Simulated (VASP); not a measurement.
# B (Im-3m) in VASP: a series of runs, part 3 of 3

VASP 6.6.1. Earlier steps stand in the parts before.

## 6. Electric field gradients, PBE (volume scaled by 0.98)

The input, INCAR:

```
SYSTEM = B
PREC = Accurate
ENCUT = 520
EDIFF = 1E-8
ISMEAR = -1
SIGMA = 0.08
LREAL = .FALSE.
LASPH = .TRUE.
NELM = 80
ALGO = Normal
ISIF = 2
LWAVE = .FALSE.
LCHARG = .FALSE.
GGA = PE
LEFG = .TRUE.
NBANDS = 8
```

The input, KPOINTS:

```
regular mesh
0
G
  18 18 18
  0 0 0
```

The input, POSCAR:

```
B
1.0
   -1.1460566302      1.1460566302      1.1460566302
    1.1460566302     -1.1460566302      1.1460566302
    1.1460566302      1.1460566302     -1.1460566302
B
1
Direct
    0.0000000000      0.0000000000      0.0000000000
```

Potentials or basis: VASP PAW PBE potentials, release 64 (B).

Command:

```console
$ cat potpaw_PBE.64/B/POTCAR > POTCAR
$ mpirun -np 1 vasp_std > vasp.out
```

OUTCAR:

```text
SYSTEM = B
   PREC = Accurate
   ENCUT = 520
   EDIFF = 1E-8
   ISMEAR = -1
   LREAL = .FALSE.
   LASPH = .TRUE.
   NELM = 80
   ISIF = 2
   GGA = PE

 ion  position               nearest neighbor table
   1  0.000  0.000  0.000-

  LATTYP: Found a body centered cubic cell.
 ALAT       =     2.2921132604

  Lattice vectors:

 A1 = (  -1.1460566302,   1.1460566302,   1.1460566302)
 A2 = (   1.1460566302,  -1.1460566302,   1.1460566302)
 A3 = (   1.1460566302,   1.1460566302,  -1.1460566302)

Analysis of symmetry for initial positions (statically):
=====================================================================
 Subroutine PRICEL returns:
 Original cell was already a primitive cell.

 Routine SETGRP: Setting up the symmetry group for a
 body centered cubic supercell.

 Subroutine GETGRP returns: Found 48 space group operations
 (whereof 48 operations were pure point group operations)
 out of a pool of 48 trial point group operations.

The static configuration has the point symmetry O_h .

Analysis of symmetry for dynamics (positions and initial velocities):
=====================================================================
 Subroutine PRICEL returns:
 Original cell was already a primitive cell.

 Routine SETGRP: Setting up the symmetry group for a
 body centered cubic supercell.

 Subroutine GETGRP returns: Found 48 space group operations
 (whereof 48 operations were pure point group operations)
 out of a pool of 48 trial point group operations.

The dynamic configuration has the point symmetry O_h .

 Subroutine INISYM returns: Found 48 space group operations
 (whereof 48 operations are pure point group operations),
 and found     1 'primitive' translations

----------------------------------------------------------------------------------------

                                     Primitive cell

  volume of cell :       6.0211

  direct lattice vectors                    reciprocal lattice vectors
    -1.146056630  1.146056630  1.146056630     0.000000000  0.436278616  0.436278616
     1.146056630 -1.146056630  1.146056630     0.436278616  0.000000000  0.436278616
     1.146056630  1.146056630 -1.146056630     0.436278616  0.436278616  0.000000000

  length of vectors
     1.985028312  1.985028312  1.985028312     0.616991135  0.616991135  0.616991135

  position of ions in fractional coordinates (direct lattice)
     0.000000000  0.000000000  0.000000000

  ion indices of the primitive-cell ions
   primitive index   ion index
                 1           1

----------------------------------------------------------------------------------------

 KPOINTS: regular mesh

Automatic generation of k-mesh.
 Grid dimensions read from file:
 generate k-points for:   18   18   18

[... 61 lines left out ...]
   ENCUT  =  520.0 eV  38.22 Ry    6.18 a.u.   3.69  3.69  3.69*2*pi/ulx,y,z
   NELM   =     80;   NELMIN=  2; NELMDL= -5     # of ELM steps
   EDIFF  = 0.1E-07   stopping-criterion for ELM
   LREAL  =      F    real-space projection
   EDIFFG = 0.1E-06   stopping-criterion for IOM
   NSW    =      0    number of steps for IOM
   IBRION =     -1    ionic relax: 0-MD 1-quasi-New 2-CG
   NFREE  =      0    steps in history (QN), initial steepest desc. (CG)
   ISIF   =      2    stress and relaxation
   ISYM   =      2    0-nonsym 1-usesym 2-fastsym
   POTIM  = 0.5000    time-step for ionic-motion
   TEBEG  =    0.0;   TEEND  =   0.0 temperature during run
   PSTRESS=    0.0 pullay stress
   NELECT =       3.0000    total number of electrons
   NUPDOWN=      -1.0000    fix difference up-down
   EMIN   =  10.00;   EMAX   =-10.00  energy-range for DOS
   EFERMI =   0.00;   METHOD = LEGACY
   ISMEAR =    -1;   SIGMA  =   0.08  broadening in eV -4-tet -1-fermi 0-gaus
   EFERMI_NEDOS =   21; number of points for ismear=-14 and -15
   IALGO  =     38    algorithm
   IMIX   =      4    mixing-type and parameters
     AMIX     =   0.40;   BMIX     =  1.00
     AMIX_MAG =   1.60;   BMIX_MAG =  1.00
  volume/ion in A,a.u.               =       6.02        40.63
  Fermi-wavevector in a.u.,A,eV,Ry     =   1.297844  2.452570 22.917642  1.684399
  Thomas-Fermi vector in A             =   2.429210
   LORBIT       =      0    0 simple, 1 ext, 2 COOP (PROOUT), +10 PAW based schemes
   GGA     = PE    functional components
   LHFCALC =     F    Hartree Fock is set to
   AEXX    =    0.0000 exact exchange contribution
   IVDW    =     0    specifies the selected vdW correction
   LEPSILON=     F    determine dielectric tensor
   LRPA    =     F    only Hartree local field effects (RPA)
 non-spin polarized calculation
  energy-cutoff  :      520.00
  volume of cell :        6.02
 maximum number of plane-waves:       177
   NGX =  7   NGY =  7   NGZ =  7

 number of electron       3.0000000 magnetization

 Free energy of the ion-electron system (eV)
  ---------------------------------------------------
  ext. energy  EPLUGINS =         0.00000000
  ---------------------------------------------------
  free energy    TOTEN  =        -4.99230332 eV

  energy without entropy =       -4.98770880  energy(sigma->0) =       -4.99000606

 E-fermi :  10.2572     XC(G=0): -12.9408

 val. band max:       10.2252372039   @ k =  -0.4444   0.5000   0.3889
 cond. band min:      10.3162983693   @ k =   0.2778   0.1111   0.1111
 fundamental gap:      0.0910611653
 Fermi energy:        10.2571852264

 k-point     1 :       0.0000    0.0000    0.0000
  band No.  band energies     occupation
      1      -8.6383      2.00000
      2      26.0594      0.00000
      3      26.0594      0.00000
      4      26.0594      0.00000
      5      44.4254      0.00000
      6      44.4254      0.00000
      7      44.4254      0.00000
      8      48.2904      0.00000
[... 243 lines left out ...]
 k-point    24 :       0.3889    0.1111   -0.0000
  band No.  band energies     occupation
      1       0.3685      2.00000
      2       7.1878      2.00000
      3      17.5249      0.00000
      4      21.5942      0.00000
      5      35.3776      0.00000
      6      37.4003      0.00000
      7      49.0001      0.00000
      8      51.1463      0.00000

 [... further k-points ...]
[... 5 lines left out ...]
  --------------------------------------------------------------------------------------
  -------------------------------------------------------------------------------------
  Total        0.1795896      0.1795896      0.1795896      0.0000000      0.0000000      0.0000000
  in kB       47.7874027     47.7874027     47.7874027      0.0000000      0.0000000      0.0000000
  external PRESSURE =      47.7874027 kB  Pullay stress =       0.0000000 kB

 VOLUME and BASIS-vectors are now :
 -----------------------------------------------------------------------------
  energy-cutoff  :      520.00
  volume of cell :        6.02
      direct lattice vectors                 reciprocal lattice vectors
    -1.146056630  1.146056630  1.146056630     0.000000000  0.436278616  0.436278616
     1.146056630 -1.146056630  1.146056630     0.436278616  0.000000000  0.436278616
     1.146056630  1.146056630 -1.146056630     0.436278616  0.436278616  0.000000000

 POSITION                                       TOTAL-FORCE (eV/Angst)
 -----------------------------------------------------------------------------------
      0.00000      0.00000      0.00000        -0.000000      0.000000      0.000000
 -----------------------------------------------------------------------------------
    total drift:                               -0.000000      0.000000      0.000000

  FREE ENERGIE OF THE ION-ELECTRON SYSTEM (eV)
  ---------------------------------------------------
  free  energy   TOTEN  =        -4.9923033166 eV

  energy  without entropy=       -4.9877087967  energy(sigma->0) =       -4.99000606

 Electric field gradients (V/A^2)
---------------------------------------------------------------------
 ion       V_xx      V_yy      V_zz      V_xy      V_xz      V_yz
---------------------------------------------------------------------
   1      -0.000    -0.000    -0.000     0.000     0.000     0.000
---------------------------------------------------------------------

 Electric field gradients after diagonalization (V/A^2)
 (convention: |V_zz| > |V_xx| > |V_yy|)
----------------------------------------------------------------------
 ion       V_xx      V_yy      V_zz     asymmetry (V_yy - V_xx)/ V_zz
----------------------------------------------------------------------
   1      -0.000    -0.000     0.000       0.000
----------------------------------------------------------------------

           NMR quadrupolar parameters

 Cq : quadrupolar parameter    Cq=e*Q*V_zz/h
 eta: asymmetry parameters     (V_yy - V_xx)/ V_zz
 Q  : nuclear electric quadrupole moment in mb (millibarn)
----------------------------------------------------------------------
 ion       Cq(MHz)       eta       Q (mb)
----------------------------------------------------------------------
   1       0.000       0.000       1.000
----------------------------------------------------------------------
```

OSZICAR:

```text
N       E                     dE             d eps       ncg     rms          rms(c)
DAV:   1    -0.325295608625E+01   -0.32530E+01   -0.15140E+03  3472   0.293E+02
DAV:   2    -0.499804184912E+01   -0.17451E+01   -0.16674E+01  4120   0.323E+01
DAV:   3    -0.499983496288E+01   -0.17931E-02   -0.17923E-02  3520   0.109E+00
DAV:   4    -0.499983501750E+01   -0.54625E-07   -0.53823E-07  4400   0.558E-03
DAV:   5    -0.499983501632E+01    0.11771E-08   -0.23398E-11  3592   0.218E-05    0.155E+00
DAV:   6    -0.499497657557E+01    0.48584E-02   -0.11830E-04  3544   0.892E-02    0.927E-01
DAV:   7    -0.499230216110E+01    0.26744E-02   -0.33082E-04  3344   0.161E-01    0.280E-02
DAV:   8    -0.499230346449E+01   -0.13034E-05   -0.22125E-07  3880   0.440E-03    0.634E-03
DAV:   9    -0.499230331746E+01    0.14702E-06   -0.10927E-07  3808   0.312E-03    0.260E-04
DAV:  10    -0.499230331657E+01    0.89794E-09   -0.30512E-10  2176   0.141E-04
   1 F= -.49923033E+01 E0= -.49900061E+01  d E =-.459452E-02
```

stdout:

```text
POSCAR found type information on POSCAR B
 POSCAR found :  1 types and       1 ions
 scaLAPACK will be used
 LDA part: xc-table for (Slater+PW92), standard interpolation
 POSCAR, INCAR and KPOINTS ok, starting setup
 FFT: planning ... GRIDC
 FFT: planning ... GRID_SOFT
 FFT: planning ... GRID
 WAVECAR not read
 entering main loop
ion   1
```

Wall time 8 s (1 thread of Intel Xeon 6975P-C, shared host); peak memory 0.11 GiB.

Results:

```yaml
Free_energy: -4.9923 eV
Pressure: 4.8 GPa
```

Caveat: without QUAD_EFG the Cq values of the log hold for a quadrupole moment of 1 mb, not for the nuclei.

## 7. The runs side by side

```tsv
level	potentials or basis	cell	gap on the mesh (eV)	pressure (GPa)
LDA	VASP PAW LDA potentials, release 64 (B)	a = 1.998 Å, angles 109.5°, 1 atom	none	-8.0
r2SCAN	VASP PAW PBE potentials, release 64 (B)	a = 1.998 Å, angles 109.5°, 1 atom	none	-4.2
PBE	VASP PAW PBE potentials, release 64 (B)	a = 1.998 Å, angles 109.5°, 1 atom	none	-0.1
PBE	VASP PAW PBE potentials, release 64 (B)	a = 1.971 Å, angles 109.5°, 1 atom	none	10.2
PBE	VASP PAW PBE potentials, release 64 (B)	a = 1.985 Å, angles 109.5°, 1 atom	none	4.8
```

Alike in all rows: task electric field gradients; no spin polarisation; k mesh 18 × 18 × 18; cutoff (eV) 520; smearing fermi-dirac 0.08 eV.

Caveats: the PAW data sets were made with another functional, which shifts forces and pressure a little (some runs).

Absolute energies hang on the potentials; compare differences alone.
